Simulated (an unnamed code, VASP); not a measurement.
# Two plane-wave programs on TiAl3

```xyz
8
Lattice="-3.9105 0.0000 0.0000 0.0000 3.9105 3.9105 0.0000 3.9105 -3.9105" Properties=species:S:1:pos:R:3 pbc="T T T"
Ti    0.0000    3.9105    0.0000
Ti    0.0000    0.0000    0.0000
Al   -1.9553    5.8658   -0.0360
Al   -1.9553    1.9553    0.0360
Al   -1.9553    3.8745    1.9553
Al   -1.9553    3.9465   -1.9553
Al    0.0000    1.9553    1.9553
Al    0.0000    1.9553   -1.9553
```

Change from the starting cell: mode 4 frozen in at +0.000 Å and mode 18 at -0.036 Å (largest displacements).

Alike in both runs: task single point; functional LDA; k mesh 10 × 8 × 8; occupations gaussian, width 0.15 eV; no spin polarisation.

```csv
,VASP,unnamed code
version,VASP 6.6.1,unnamed code
potentials or method,"VASP PAW LDA potentials, release 64 (Ti_sv, Al)","scalar-relativistic, plane waves, PAW"
plane-wave cutoff (eV),520,520
valence electrons in the cell,42,42
```

VASP gave:

- gap on the k mesh at the Fermi level (eV): none
- pressure (GPa): 0.3
- traceless stress, the component that is largest in VASP (GPa): -0.16
- rms of the force components (eV/Å): 0.137

Question: What did the unnamed code give for the same quantities?

Answer: gap on the k mesh at the Fermi level (eV): none; pressure (GPa): 0.1; traceless stress, the component that is largest in VASP (GPa): -0.16; rms of the force components (eV/Å): 0.136.

The unnamed code warns that its potentials were made for another functional, while VASP's fit it. LDA's correlation is that of Perdew and Zunger in VASP and of Perdew and Wang (1992) in the unnamed code. Atom by atom the forces differ by 0.001 eV/Å (rms over components). A gap of «none» marks a metal or a gap that the smearing closes.

How long it took:

|  | VASP | unnamed code |
| --- | --- | --- |
| wall time | not given | 13 s |
| run on | 1 core | 4 threads |
| processor | Intel Xeon 8259CL | Arm Neoverse N1 |
| launch command | `mpirun -np 1 vasp_std > vasp.out` | `dft run input.yaml --threads 4 --pin off --max-ram 8192MiB --backend cpu --events-out ev --progress --plain --runs-dir out` |

Each run was timed once on a shared host, so it is rough. A time includes anything else that the run computed. The unnamed code was a development build.
